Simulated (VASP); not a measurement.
Input of a VASP 6.6.1 run:

INCAR

```
PREC = Accurate
ENCUT = 600
EDIFF = 1E-6
ISMEAR = 0
SIGMA = 0.01
LREAL = False
LASPH = True
NELM = 120
ALGO = Normal
ISIF = 2
LWAVE = False
LCHARG = False
GGA = PS
NBANDS = 11
GGA_COMPAT = False
```

Contents of KPOINTS:

```
regular mesh
0
Gamma
  8 8 8
```

File POSCAR:

```
MgO
1.0
    0.0000000000      2.0863042994      2.0863042994
    2.0863042994      0.0000000000      2.0863042994
    2.0863042994      2.0863042994      0.0000000000
Mg O
1 1
Direct
    0.0000000000      0.0000000000      0.0000000000
    0.5000000000      0.5000000000      0.5000000000
```

Potentials or basis: VASP PAW PBE potentials, release 64 (Mg, O).

Run with:

```sh
$ cat potpaw_PBE.64/Mg/POTCAR potpaw_PBE.64/O/POTCAR > POTCAR
$ mpirun -np 1 vasp_std > vasp.out
```

(1) Estimate the band gap on the k mesh.

(2) What does it give for the pressure?

Results:

(1) 4.91 eV.

(2) 4.3 GPa.

Caveat: the cell stands under pressure; the PAW data sets were made with another functional, which shifts forces and pressure a little.

Time and hardware: the PBEsol single point behind this (2 atoms in its input) took 6.2 s of wall time on one MPI rank of Intel Xeon 8481C. The host was shared with other jobs.
